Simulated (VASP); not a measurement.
BaTe, 2 atoms in the cell. It takes space group R-3m (No. 166, trigonal). Conventional cell: a = 4.918 Å, b = 4.918 Å, c = 12.414 Å, α = 90.00°, β = 90.00°, γ = 120.00°. Within 4.6 Å of Ba (site symmetry -3m) lie 6 Te at 3.51 Å. Te (site symmetry -3m) has 6 Ba at 3.51 Å within 4.6 Å.  This cell differs from its parent crystal: epitaxial 111 strain -1.6%.

```yaml
Program: VASP 6.6.1
Task: single point
Functional: HSE06
Potentials_or_basis: VASP PAW PBE potentials, release 64 (Ba_sv, Te)
Cutoff: 520 eV
k_mesh: 4 × 4 × 4
Occupations: gaussian, width 0.01 eV
Spin: no spin polarisation
Dipole_correction: no
Grid_for_exact_exchange_PRECFOCK: Normal
Further_INCAR_settings: ALGO = Normal; EDIFF = 1e-07; NBANDS = 15
Share_of_exact_exchange: 0.25
Screening_parameter: 0.2079 1/Å
```

Potentials or basis: VASP PAW PBE potentials, release 64 (Ba_sv, Te).

Launch:

```bash
$ cat potpaw_PBE.64/Ba_sv/POTCAR potpaw_PBE.64/Te/POTCAR > POTCAR
$ cp INCAR.step1 INCAR
$ mpirun -np 1 vasp_std > vasp.out
$ cp INCAR.step2 INCAR
$ mpirun -np 1 vasp_std > vasp.out
```

Hardware: 1 thread of AMD EPYC 9R14 (Zen 4) (shared host).

**Question.** How long does it take, and how much memory?

**Answer.** Wall time 20 min on 1 thread of AMD EPYC 9R14 (Zen 4) (shared host), peak memory 0.33 GiB. Counts: k points 13.
